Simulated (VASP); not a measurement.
Write the native input for VASP 6.6.1 that does the following.

```
Task                   : single point
Functional             : PBEsol
Potentials or basis    : VASP PAW PBE potentials, release 64 (Hg, Te)
Cutoff                 : 520 eV
k mesh                 : 12 × 12 × 4
Occupations            : gaussian, width 0.02 eV
Spin                   : no spin polarisation
Dipole correction      : no
Further INCAR settings : ALGO = Normal; EDIFF = 1e-06; NBANDS = 36
```

The structure of HgTe lies in POSCAR:

```
HgTe
1.0
    4.5233860690      0.0000000000      0.0000000000
   -2.2616930345      3.9173672468      0.0000000000
    0.0000000000      0.0000000000     10.2529969844
Hg Te
3 3
Direct
    0.3486036533      0.3486036533      0.0000000000
    0.0000000000      0.6513963467      0.6666666667
    0.6513963467      0.0000000000      0.3333333333
    0.4563114311      0.4563114311      0.5000000000
    0.0000000000      0.5436885689      0.1666666667
    0.5436885689      0.0000000000      0.8333333333
```

The input as run:

INCAR

```
SYSTEM = HgTe
PREC     = Accurate       ! precision mode
ENCUT    = 520            ! plane-wave cutoff, eV
EDIFF    = 1E-6           ! SCF threshold, eV
ISMEAR   = 0              ! smearing method
SIGMA    = 0.02           ! smearing width, eV
LREAL    = .FALSE.        ! projectors in reciprocal space
LASPH    = .TRUE.         ! aspherical terms in the spheres
NELM     = 100            ! most SCF steps
ALGO     = Normal         ! electronic algorithm
ISIF     = 2              ! what is computed and relaxed
LWAVE    = .FALSE.        ! write WAVECAR
LCHARG   = .FALSE.        ! write CHGCAR
GGA      = PS             ! functional
NBANDS   = 36             ! bands
```

KPOINTS

```
regular mesh
0
G
  12 12 4
  0 0 0
```

Potentials or basis: VASP PAW PBE potentials, release 64 (Hg, Te).

Launch:

```bash
$ cat potpaw_PBE.64/Hg/POTCAR potpaw_PBE.64/Te/POTCAR > POTCAR
$ mpirun -np 1 vasp_std > vasp.out
```

It gave:

| Quantity | Value |
| --- | --- |
| Pressure | -0.7 GPa |
| Largest force | 0.091 eV/Å |
| Band gap on the k mesh | 0.39 eV, indirect (least direct gap 0.59 eV) |

Caveat: the PAW data sets were made with another functional, which shifts forces and pressure a little; spin-orbit coupling is left out, which moves the levels of the heavy elements.

Run time: 20 min on 1 thread of AMD EPYC 7R13, with other jobs on the host, peak memory 0.52 GiB.
